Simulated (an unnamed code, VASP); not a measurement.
**InSb in VASP and in the unnamed code**

```xyz
4
Lattice="4.0923 0.0000 0.0000 0.0000 4.0923 0.0000 0.0000 0.0000 8.1099" Properties=species:S:1:pos:R:3 pbc="T T T"
In    2.0461    0.0000    8.0612
In    0.0000    2.0461    0.0487
Sb    2.0461    2.0461    4.0549
Sb    0.0000    0.0000    4.0549
```

Alike in both runs: task relaxation of cell and atoms; functional PBE; k mesh 4 × 4 × 2; occupations gaussian, width 0.1 eV; no spin polarisation.

|  | VASP | unnamed code |
| --- | --- | --- |
| version | VASP 6.6.1 | unnamed code |
| potentials or method | VASP PAW PBE potentials, release 64 (In_d, Sb), cutoff 600 eV | scalar-relativistic, plane waves, PAW |
| valence electrons in the cell | 36 | 56 |

The unnamed code gave:

```
gap on the k mesh at the Fermi level, each at its own relaxed structure (eV) : none
relaxed volume (Å³/atom)                                                     : 27.55
relaxed cell length with the largest relative difference (Å)                 : 5.298
```

Task: What did VASP give for the same quantities?

Result: gap on the k mesh at the Fermi level, each at its own relaxed structure (eV): none; relaxed volume (Å³/atom): 27.58; relaxed cell length with the largest relative difference (Å): 5.303.

A gap of «none» marks a metal or a gap that the smearing closes. VASP's potentials hold 36 valence electrons a cell and the unnamed code's 56, so a difference there can come from the potentials and not from the codes.

The k mesh is coarse, so the values compare programs but aren't converged. Spin-orbit coupling is off throughout. Noted on VASP's run: the volume moved by over 15 %.

Run times:

- unnamed code: 34 s of wall time on 1 thread of an Intel Xeon 6975P-C (Granite Rapids), started by `dft run input.yaml --threads 1 --pin off --max-ram 2560MiB --backend cpu --events-out ev --progress --plain --runs-dir out`.

Each run was timed once on a shared host, so it is rough. The unnamed code's time covers its whole relaxation, of 16 steps. The unnamed code was a development build.
